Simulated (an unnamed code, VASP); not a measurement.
## Two plane-wave programs on IrO

```
Ir O
1.0
     2.73762    0.00000    0.00000
    -1.36881    2.37084    0.00000
     0.00000    0.00000    3.46149
Ir O
1 1
Cartesian
  0.0000 0.0000 0.0000
  1.3688 0.7903 1.7307
```

Alike in both runs: functional PBE; k mesh 6 × 6 × 6; occupations gaussian, width 0.1 eV; no spin polarisation.

The unnamed code relaxed the structure, and its values are those at the end. VASP's run is a single point on that final structure, the one shown.

|  | VASP | unnamed code |
| --- | --- | --- |
| version | VASP 6.6.1 | unnamed code |
| potentials or method | VASP PAW PBE potentials, release 64 (Ir, O) | scalar-relativistic, plane waves, PAW |
| plane-wave cutoff (eV) | 520 | 420 |
| valence electrons in the cell | 15 | 23 |

|  | VASP | unnamed code | unnamed code less VASP |
| --- | --- | --- | --- |
| gap on the k mesh at the Fermi level (eV) | none | none | - |
| pressure (GPa) | 0.4 | 0.0 | -0.36 |

A gap of «none» marks a metal or a gap that the smearing closes. The functional is the same, so the differences come from potentials, cutoffs and numerics. VASP's potentials hold 15 valence electrons a cell and the unnamed code's 23, so a difference there can come from the potentials and not from the codes.

The k mesh is coarse, so the values compare programs but aren't converged. Neither program's run includes spin-orbit coupling.

How long it took:

- unnamed code: 7.6 s of wall time on 1 thread of an Intel Xeon 6975P-C (Granite Rapids), started by `dft run input.yaml --threads 1 --pin off --max-ram 2560MiB --backend cpu --events-out ev --progress --plain --runs-dir out`.

Each time is that of a single run on a shared host, so it is rough. The unnamed code's time covers its whole relaxation, of 13 steps. The unnamed code was a development build.
